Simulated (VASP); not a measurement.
# Lu (Im-3m) in VASP: a series of runs

Runs on Lu. Level: r2SCAN. Tasks: single point.

Everything below comes from runs of VASP 6.6.1. Logs are shortened: lines on timing, memory, paths and dates and some standing lists are left out, and cuts for length are marked.

## Step 1: The cell of the first run

The structure is cubic, space group Im-3m (No. 229). Conventional cell: a = 3.898 Å, b = 3.898 Å, c = 3.898 Å, α = 90.00°, β = 90.00°, γ = 90.00°. Lu (site symmetry m-3m) has 14 Lu at 3.38 to 3.90 Å within 4.4 Å.

This isn't the form of Lu at room conditions, which is hcp.

## Step 2: Single point, r2SCAN (29.61 Å³/atom)

POSCAR

```
Lu
1.0
   -1.9489072159      1.9489072159      1.9489072159
    1.9489072159     -1.9489072159      1.9489072159
    1.9489072159      1.9489072159     -1.9489072159
Lu
1
Direct
    0.0000000000      0.0000000000      0.0000000000
```

INCAR.step1

```
PREC = Accurate
ENCUT = 520
ISMEAR = -1
SIGMA = 0.1
LREAL = False
LASPH = True
NELM = 60
NBANDS = 18
GGA = PE
ALGO = Normal
EDIFF = 1E-4
LWAVE = True
LCHARG = False
```

INCAR.step2

```
PREC = Accurate
ENCUT = 520
EDIFF = 1E-6
ISMEAR = -1
SIGMA = 0.1
LREAL = False
LASPH = True
NELM = 60
ALGO = Normal
ISIF = 2
LWAVE = False
LCHARG = False
METAGGA = R2SCAN
LMIXTAU = True
NBANDS = 18
ISTART = 1
```

KPOINTS

```
Automatic mesh
0
Gamma
  13 13 13
```

Potentials or basis: VASP PAW PBE potentials, release 64 (Lu).

The run is started by

```console
> cat potpaw_PBE.64/Lu/POTCAR > POTCAR
> cp INCAR.step1 INCAR
> mpirun -np 1 vasp_std > vasp.out
> cp INCAR.step2 INCAR
> mpirun -np 1 vasp_std > vasp.out
```

OUTCAR:

```text
PREC = Accurate
   ENCUT = 520
   EDIFF = 1E-6
   ISMEAR = -1
   LREAL = False
   LASPH = True
   NELM = 60
   ISIF = 2
   METAGGA = R2SCAN
   ISTART = 1

 ion  position               nearest neighbor table
   1  0.000  0.000  0.000-

  LATTYP: Found a body centered cubic cell.
 ALAT       =     3.8978144318

  Lattice vectors:

 A1 = (  -1.9489072159,   1.9489072159,   1.9489072159)
 A2 = (   1.9489072159,  -1.9489072159,   1.9489072159)
 A3 = (   1.9489072159,   1.9489072159,  -1.9489072159)

Analysis of symmetry for initial positions (statically):
=====================================================================
 Subroutine PRICEL returns:
 Original cell was already a primitive cell.

 Routine SETGRP: Setting up the symmetry group for a
 body centered cubic supercell.

 Subroutine GETGRP returns: Found 48 space group operations
 (whereof 48 operations were pure point group operations)
 out of a pool of 48 trial point group operations.

The static configuration has the point symmetry O_h .

Analysis of symmetry for dynamics (positions and initial velocities):
=====================================================================
 Subroutine PRICEL returns:
 Original cell was already a primitive cell.

 Routine SETGRP: Setting up the symmetry group for a
 body centered cubic supercell.

 Subroutine GETGRP returns: Found 48 space group operations
 (whereof 48 operations were pure point group operations)
 out of a pool of 48 trial point group operations.

The dynamic configuration has the point symmetry O_h .

 Subroutine INISYM returns: Found 48 space group operations
 (whereof 48 operations are pure point group operations),
 and found     1 'primitive' translations

----------------------------------------------------------------------------------------

                                     Primitive cell

  volume of cell :      29.6097

  direct lattice vectors                    reciprocal lattice vectors
    -1.948907216  1.948907216  1.948907216     0.000000000  0.256554030  0.256554030
     1.948907216 -1.948907216  1.948907216     0.256554030  0.000000000  0.256554030
     1.948907216  1.948907216 -1.948907216     0.256554030  0.256554030  0.000000000

  length of vectors
     3.375606317  3.375606317  3.375606317     0.362822188  0.362822188  0.362822188

[... 72 lines left out ...]
   ISPIN  =      1    spin polarized calculation?
   LNONCOLLINEAR =      F non collinear calculations
   LSORBIT =      F    spin-orbit coupling
   LASPH  =      T    aspherical Exc in radial PAW
   ENCUT  =  520.0 eV  38.22 Ry    6.18 a.u.   6.28  6.28  6.28*2*pi/ulx,y,z
   NELM   =     60;   NELMIN=  2; NELMDL=  0     # of ELM steps
   EDIFF  = 0.1E-05   stopping-criterion for ELM
   LREAL  =      F    real-space projection
   EDIFFG = 0.1E-04   stopping-criterion for IOM
   NSW    =      0    number of steps for IOM
   IBRION =     -1    ionic relax: 0-MD 1-quasi-New 2-CG
   NFREE  =      0    steps in history (QN), initial steepest desc. (CG)
   ISIF   =      2    stress and relaxation
   ISYM   =      2    0-nonsym 1-usesym 2-fastsym
   POTIM  = 0.5000    time-step for ionic-motion
   TEBEG  =    0.0;   TEEND  =   0.0 temperature during run
   PSTRESS=    0.0 pullay stress
   NELECT =      25.0000    total number of electrons
   NUPDOWN=      -1.0000    fix difference up-down
   EMIN   =  10.00;   EMAX   =-10.00  energy-range for DOS
   EFERMI =   0.00;   METHOD = LEGACY
   ISMEAR =    -1;   SIGMA  =   0.10  broadening in eV -4-tet -1-fermi 0-gaus
   EFERMI_NEDOS =   21; number of points for ismear=-14 and -15
   IALGO  =     38    algorithm
   IMIX   =      4    mixing-type and parameters
     AMIX     =   0.40;   BMIX     =  1.00
     AMIX_MAG =   1.60;   BMIX_MAG =  1.00
  volume/ion in A,a.u.               =      29.61       199.82
  Fermi-wavevector in a.u.,A,eV,Ry     =   1.547309  2.923990 32.574588  2.394165
  Thomas-Fermi vector in A             =   2.652421
   LORBIT       =      0    0 simple, 1 ext, 2 COOP (PROOUT), +10 PAW based schemes
   METAGGA = R2SCAN    functional components
   LHFCALC =     F    Hartree Fock is set to
   AEXX    =    0.0000 exact exchange contribution
   IVDW    =     0    specifies the selected vdW correction
   LEPSILON=     F    determine dielectric tensor
   LRPA    =     F    only Hartree local field effects (RPA)
 non-spin polarized calculation
  energy-cutoff  :      520.00
  volume of cell :       29.61
 maximum number of plane-waves:       811
 NGX is ok and might be reduce to    28

 number of electron      24.9999993 magnetization

 Free energy of the ion-electron system (eV)
  ---------------------------------------------------
  ext. energy  EPLUGINS =         0.00000000
  ---------------------------------------------------
  free energy    TOTEN  =       -37.97908153 eV

  energy without entropy =      -37.91524378  energy(sigma->0) =      -37.94716265

 E-fermi :   2.2518     XC(G=0): -11.5105

 val. band max:        2.2436052456   @ k =   0.2308   0.1538   0.1538
 cond. band min:       2.2543243530   @ k =   0.3077   0.1538   0.0769
 fundamental gap:      0.0107191074
 Fermi energy:         2.2518074614

 k-point     1 :       0.0000    0.0000    0.0000
  band No.  band energies     occupation
      1     -55.8970      2.00000
      2     -25.6615      2.00000
      3     -25.6615      2.00000
      4     -25.6614      2.00000
      5      -4.1220      2.00000
      6      -3.1377      2.00000
[... 481 lines left out ...]
      5      -3.1200      2.00000
      6      -3.1036      2.00000
[... 10 lines left out ...]
     17       7.8095      0.00000
     18      13.1031      0.00000

 [... further k-points ...]

------------------------ aborting loop because EDIFF is reached ----------------------------------------

  FORCE on cell =-STRESS in cart. coord.  units (eV):
  Direction    XX          YY          ZZ          XY          YZ          ZX
  --------------------------------------------------------------------------------------
  -------------------------------------------------------------------------------------
  Total        0.0393918      0.0393918      0.0393918      0.0000000      0.0000000      0.0000000
  in kB        2.1314907      2.1314907      2.1314907      0.0000000      0.0000000      0.0000000
  external PRESSURE =       2.1314907 kB  Pullay stress =       0.0000000 kB

 VOLUME and BASIS-vectors are now :
 -----------------------------------------------------------------------------
  energy-cutoff  :      520.00
  volume of cell :       29.61
      direct lattice vectors                 reciprocal lattice vectors
    -1.948907216  1.948907216  1.948907216     0.000000000  0.256554030  0.256554030
     1.948907216 -1.948907216  1.948907216     0.256554030  0.000000000  0.256554030
     1.948907216  1.948907216 -1.948907216     0.256554030  0.256554030  0.000000000

 POSITION                                       TOTAL-FORCE (eV/Angst)
 -----------------------------------------------------------------------------------
      0.00000      0.00000      0.00000        -0.000000      0.000000     -0.000000
 -----------------------------------------------------------------------------------
    total drift:                               -0.000000     -0.000000     -0.000000

  FREE ENERGIE OF THE ION-ELECTRON SYSTEM (eV)
  ---------------------------------------------------
  free  energy   TOTEN  =       -37.9790815305 eV

  energy  without entropy=      -37.9152437760  energy(sigma->0) =      -37.94716265
```

OSZICAR.step1:

```text
N       E                     dE             d eps       ncg     rms          rms(c)
DAV:   1     0.822780862004E+02    0.82278E+02   -0.10390E+04  3780   0.463E+03
DAV:   2     0.135908752412E+01   -0.80919E+02   -0.79235E+02  3152   0.361E+02
DAV:   3    -0.431331744972E+01   -0.56724E+01   -0.56176E+01  3458   0.720E+01
DAV:   4    -0.451001785467E+01   -0.19670E+00   -0.19579E+00  4348   0.109E+01
DAV:   5    -0.451355468140E+01   -0.35368E-02   -0.35358E-02  3542   0.131E+00    0.355E+00
DAV:   6    -0.444093734406E+01    0.72617E-01   -0.19311E-01  4962   0.693E+00    0.170E+00
DAV:   7    -0.441888987140E+01    0.22047E-01   -0.37369E-02  4120   0.155E+00    0.318E-01
DAV:   8    -0.441692593243E+01    0.19639E-02   -0.48724E-03  4706   0.780E-01    0.111E-01
DAV:   9    -0.441708778337E+01   -0.16185E-03   -0.47676E-04  3544   0.262E-01    0.365E-02
DAV:  10    -0.441708631704E+01    0.14663E-05   -0.61327E-05  2160   0.850E-02
   1 F= -.44170863E+01 E0= -.43815261E+01  d E =-.711204E-01
```

Run time: 4.7 min. Hardware: 1 thread of Intel Xeon 8259CL, shared host; peak memory 0.21 GiB.

What came out:

```
Free energy            : -37.9791 eV
Pressure               : 0.2 GPa
Band gap on the k mesh : zero (an odd number of electrons rules out a gap without spin polarisation)
```

Levels at points of the mesh, in eV from the Fermi level:
```tsv
k point	band 10	band 11	band 12	band 13	band 14	band 15
(0.00, 0.00, 0.00)	-5.30	-5.30	-5.28	2.45	2.45	2.45
```

Caveat: the PAW data sets were made with another functional, which shifts forces and pressure a little; spin-orbit coupling is left out, which moves the levels of the heavy elements.

## Step 3: Single point, r2SCAN (30.79 Å³/atom)

This run uses another cell than the first one, of 30.79 Å³/atom.

POSCAR

```
Lu
1.0
   -1.9745536730      1.9745536730      1.9745536730
    1.9745536730     -1.9745536730      1.9745536730
    1.9745536730      1.9745536730     -1.9745536730
Lu
1
Direct
    0.0000000000      0.0000000000      0.0000000000
```

INCAR.step1

```
SYSTEM = Lu
PREC = Accurate ; ENCUT = 520
ISMEAR = -1 ; SIGMA = 0.1
LREAL = .False. ; LASPH = .True.
NELM = 80 ; NBANDS = 18
GGA = PE ; ALGO = Normal
EDIFF = 1E-4 ; LWAVE = .True.
LCHARG = .False.
```

INCAR.step2

```
SYSTEM = Lu
PREC = Accurate ; ENCUT = 520
EDIFF = 1E-7 ; ISMEAR = -1
SIGMA = 0.1 ; LREAL = .False.
LASPH = .True. ; NELM = 80
ALGO = Normal ; ISIF = 2
LWAVE = .False. ; LCHARG = .False.
METAGGA = R2SCAN ; LMIXTAU = .True.
NBANDS = 18 ; ISTART = 1
```

KPOINTS

```
Automatic mesh
0
Gamma
  13 13 13
  0 0 0
```

Potentials or basis: VASP PAW PBE potentials, release 64 (Lu).

The run is started by

```console
> cat potpaw_PBE.64/Lu/POTCAR > POTCAR
> cp INCAR.step1 INCAR
> mpirun -np 1 vasp_std > vasp.out
> cp INCAR.step2 INCAR
> mpirun -np 1 vasp_std > vasp.out
```

It took 6.2 min on 1 thread of Intel Xeon 8259CL, shared host; peak memory 0.21 GiB.

It converged, with:

| Item | Value |
| --- | --- |
| Free energy | -37.9767 eV |
| Pressure | -1.3 GPa |
| Band gap on the k mesh | zero (an odd number of electrons rules out a gap without spin polarisation) |

Levels at points of the mesh, in eV from the Fermi level:
| k point | band 10 | band 11 | band 12 | band 13 | band 14 | band 15 |
| --- | --- | --- | --- | --- | --- | --- |
| (0.00, 0.00, 0.00) | -5.38 | -5.38 | -5.36 | 2.41 | 2.41 | 2.41 |

Caveat: the PAW data sets were made with another functional, which shifts forces and pressure a little; spin-orbit coupling is left out, which moves the levels of the heavy elements.
